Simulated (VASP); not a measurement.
Rb: relaxation of cell and atoms with PBEsol

The system is Rb.

```xyz
1
Lattice="0.0000 3.1165 3.1165 3.1165 0.0000 3.1165 3.1165 3.1165 0.0000" Properties=species:S:1:pos:R:3 pbc="T T T"
Rb    0.0000    0.0000    0.0000
```

This isn't the form of Rb at room conditions, which is bcc.

- Program: VASP 6.6.1
- Task: relaxation of cell and atoms
- Functional: PBEsol
- Potentials or basis: VASP PAW PBE potentials, release 64 (Rb_sv)
- Cutoff: 600 eV
- k mesh: 11 × 11 × 11
- Occupations: fermi-dirac, width 0.05 eV
- Spin: no spin polarisation
- Target pressure: 2 GPa
- Dipole correction: no
- Further INCAR settings: ALGO = Normal; EDIFF = 1e-06; IBRION = 2; EDIFFG = -0.005; NSW = 60; ISIF = 3

```yaml
Relaxed_volume: 60.49 Å³/atom
Relaxed_cell: a = 4.406 Å, b = 4.406 Å, c = 4.406 Å, α = 60.00°, β = 60.00°, γ = 60.00°
Space_group_after_relaxing_to_0.1_Å: Fm-3m (No. 225)
Energy_change_on_relaxing_the_run_minimises_the_enthalpy: +0.6 meV/atom
Ionic_steps: 2
Pressure_after_relaxing: 2.0 GPa
Band_gap_on_the_k_mesh: zero (an odd number of electrons rules out a gap without spin polarisation)
```

The path:
```csv
step,energy change (eV),largest force (eV/Å),pressure (GPa),volume (Å³)
1,0.0000,0.0000,1.99,60.54
2,0.0006,0.0000,2.00,60.49
```

Final structure:
```yaml
crystal:
  lattice:
    - [0.00000, 3.11570, 3.11570]
    - [3.11570, 0.00000, 3.11570]
    - [3.11570, 3.11570, 0.00000]
  atoms:
    - { symbol: Rb, position: [0.00000, 0.00000, 0.00000] }
```

Levels at points of the mesh, in eV from the Fermi level:
| k point | band 2 | band 3 | band 4 | band 5 | band 6 | band 7 | band 8 |
| --- | --- | --- | --- | --- | --- | --- | --- |
| (0.00, 0.00, 0.00) | -12.75 | -12.75 | -12.75 | -2.61 | 3.84 | 3.84 | 3.84 |

Run time: 20 s on 1 thread of Intel(R) Xeon(R) 6975P-C (Granite Rapids) (shared host), peak memory 0.21 GiB.

Caveat: the cell is relaxed towards a set pressure, so the run minimises the enthalpy, not the energy; the PAW data sets were made with another functional, which shifts forces and pressure a little.
